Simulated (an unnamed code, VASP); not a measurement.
**Sr in VASP and in the unnamed code**

Contents of INCAR:

```
SYSTEM = Sr
PREC     = Accurate       ! precision mode
ENCUT    = 600            ! plane-wave cutoff, eV
EDIFF    = 1E-6           ! SCF threshold, eV
ISMEAR   = 0              ! smearing method
SIGMA    = 0.1            ! smearing width, eV
LREAL    = .False.        ! projectors in reciprocal space
LASPH    = .True.         ! aspherical terms in the spheres
NELM     = 100            ! most SCF steps
ALGO     = Normal         ! electronic algorithm
ISIF     = 3              ! what is computed and relaxed
LWAVE    = .False.        ! write WAVECAR
LCHARG   = .False.        ! write CHGCAR
GGA      = PE             ! functional
IBRION   = 2              ! ionic algorithm
NSW      = 80             ! ionic steps
EDIFFG   = -0.01          ! ionic threshold
```

File KPOINTS:

```
Automatic mesh
0
Gamma
  14 14 14
  0 0 0
```

Contents of POSCAR:

```
Sr
1.0
   -2.2421745842      2.2421745842      2.2421745842
    2.2421745842     -2.2421745842      2.2421745842
    2.2421745842      2.2421745842     -2.2421745842
Sr
1
Direct
    0.0000000000      0.0000000000      0.0000000000
```

Input for the unnamed code:

```yaml
crystal:
  lattice:
    - [-2.2421745842, 2.2421745842, 2.2421745842]
    - [2.2421745842, -2.2421745842, 2.2421745842]
    - [2.2421745842, 2.2421745842, -2.2421745842]
  atoms:
    - { symbol: Sr, position: [0.0, 0.0, 0.0] }
basis:
  ecutwfc: 420
kpoints:
  mp_grid: { grid: [14, 14, 14] }
hamiltonian:
  xc: pbe
scf:
  occupations: { method: gaussian, width: 0.1 }
output:
  forces: true
  stress: true
  eigenvalues: true
relax:
  adjacent_minimum: "off"
  f_tol: 0.01
  max_steps: 60
  cell: { stress_tol: 0.1 }
```

Alike in both runs: task relaxation of cell and atoms; functional PBE; k mesh 14 × 14 × 14; occupations gaussian, width 0.1 eV; no spin polarisation.

|  | VASP | unnamed code |
| --- | --- | --- |
| version | VASP 6.6.1 | unnamed code |
| potentials or method | VASP PAW PBE potentials, release 64 (Sr_sv) | scalar-relativistic, plane waves, PAW |
| plane-wave cutoff (eV) | 600 | 420 |
| valence electrons in the cell | 10 | 10 |

The unnamed code gave:

```
gap on the k mesh at the Fermi level, each at its own relaxed structure (eV)  : none
relaxed volume (Å³/atom)                                                      : 53.84
relaxed length of the cell vector where the two differ most in proportion (Å) : 4.120
```

**Question.** Estimate VASP's values.

**Answer.** gap on the k mesh at the Fermi level, each at its own relaxed structure (eV): none; relaxed volume (Å³/atom): 54.03; relaxed length of the cell vector where the two differ most in proportion (Å): 4.125.

A gap of «none» marks a metal or a gap that the smearing closes.

Noted on VASP's run: the volume moved by over 15 %.

How long it took:

|  | VASP | unnamed code |
| --- | --- | --- |
| wall time | not given | 14 s |
| run on | 1 core | 1 thread |
| processor | Intel Xeon Platinum 8375C (Ice Lake) | Arm Neoverse V2 |
| launch command | `mpirun -np 1 vasp_std > vasp.out` | `dft run input.yaml --threads 1 --pin off --max-ram 2560MiB --backend cpu --events-out ev --progress --plain --runs-dir out` |

Each run was timed once on a host shared with other jobs, which can slow it. The unnamed code's time covers its whole relaxation, of 5 steps. The unnamed code was a development build. These times show the scale of the cost.
